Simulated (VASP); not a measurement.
Wanted: the native input for a VASP 6.6.1 run.

- Task: single point
- Functional: LDA
- Potentials or basis: VASP PAW LDA potentials, release 64 (Ni_sv_GW, Sb_d_GW)
- Cutoff: 690 eV
- k mesh: 3 × 3 × 2
- Occupations: gaussian, width 0.1 eV
- Spin: no spin polarisation
- Hubbard terms: Ni d U = 3.6 eV
- Dipole correction: no
- Further INCAR settings: ALGO = Normal; EDIFF = 1e-06; NBANDS = 41

The structure of NiSb lies in POSCAR:

```
NiSb
1.0
    3.9660934360      0.0000000000      0.0000000000
   -1.9830467180      3.4347376694      0.0000000000
    0.0000000000      0.0000000000      5.1740407271
Ni Sb
2 2
Direct
    0.0000000000      0.0000000000      0.0000000000
    0.0000000000      0.0000000000      0.5000000000
    0.3333333333      0.6666666667      0.2500000000
    0.6666666667      0.3333333333      0.7500000000
```

The input as run:

INCAR

```
  PREC = Accurate
  ENCUT = 690
  EDIFF = 1E-6
  ISMEAR = 0
  SIGMA = 0.1
  LREAL = F
  LASPH = T
  NELM = 200
  ALGO = Normal
  ISIF = 2
  LWAVE = F
  LCHARG = F
  LMAXMIX = 4
  LDAU = T
  LDAUTYPE = 2
  LDAUL = 2 -1
  LDAUU = 3.6 0
  LDAUJ = 0 0
  LDAUPRINT = 1
  NBANDS = 41
  GGA_COMPAT = F
```

KPOINTS

```
regular mesh
0
Gamma
  3 3 2
```

Potentials or basis: VASP PAW LDA potentials, release 64 (Ni_sv_GW, Sb_d_GW).

Run with:

```sh
$ cat potpaw_LDA.64/Ni_sv_GW/POTCAR potpaw_LDA.64/Sb_d_GW/POTCAR > POTCAR
$ mpirun -np 1 vasp_std > vasp.out
```

It gave:

| Property | Result |
| --- | --- |
| Pressure | -7.4 GPa |
| Band gap on the k mesh | zero (bands 33 and 34 overlap by 3.46 eV) |

Caveat: the k points lie up to 0.61 Å⁻¹ apart, too coarse for converged energies and pressures of a metal; spin-orbit coupling is left out, which moves the levels of the heavy elements; U without spin polarisation on a metal has little footing; the U is typed as a test and isn't derived for this compound.

It took 32 s on 1 thread of AMD EPYC 9R45 96-Core Processor (Zen 5), on a shared host, peak memory 0.18 GiB.
